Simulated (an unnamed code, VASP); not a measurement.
**Zr2OF2 in VASP and in the unnamed code**

```
Zr O F
1.0
     6.06101    0.00000    0.00000
     0.00000    6.06101    0.00000
     0.00000    0.00000    4.22443
Zr O F
4 2 4
Direct
  0.68574 0.18574 0.00000
  0.31426 0.81426 0.00000
  0.81426 0.68574 0.00000
  0.18574 0.31426 0.00000
  0.00000 0.00000 0.00000
  0.50000 0.50000 0.00000
  0.31303 0.81303 0.50000
  0.68697 0.18697 0.50000
  0.18697 0.31303 0.50000
  0.81303 0.68697 0.50000
```

Change from the starting cell: species swapped into the Y2InGe2 type (P4/mbm, No. 127).

Alike in both runs: functional PBE; k mesh 4 × 4 × 6; occupations gaussian, width 0.1 eV; no spin polarisation.

The unnamed code relaxed the structure, and its values are those at the end. VASP's run is a single point on that final structure, the one shown.

```csv
,VASP,unnamed code
version,VASP 6.6.1,unnamed code
potentials or method,"VASP PAW PBE potentials, release 64 (Zr_sv, O, F)","scalar-relativistic, plane waves, PAW"
plane-wave cutoff (eV),520,420
valence electrons in the cell,88,88
```

VASP gave:

* gap on the k mesh at the Fermi level (eV): none
* pressure (GPa): 0.2
* rms of the force components (eV/Å): 0.003

Estimate the unnamed code's values.

gap on the k mesh at the Fermi level (eV): none; pressure (GPa): 0.2; rms of the force components (eV/Å): 0.000.

A gap of «none» marks a metal or a gap that the smearing closes.

Run times:

|  | VASP | unnamed code |
| --- | --- | --- |
| wall time | not given | 265 s |
| run on | 1 core | 1 thread |
| processor | virtual AMD Turin | Arm Neoverse V1 |
| launch command | `mpirun -np 1 vasp_std > vasp.out` | `dft run input.yaml --threads 1 --pin off --max-ram 2560MiB --backend cpu --events-out ev --progress --plain --runs-dir out` |

Each run was timed once on a shared host, so it is rough. The unnamed code's time covers its whole relaxation, of 16 steps. The unnamed code was a development build. These times show the scale of the cost.
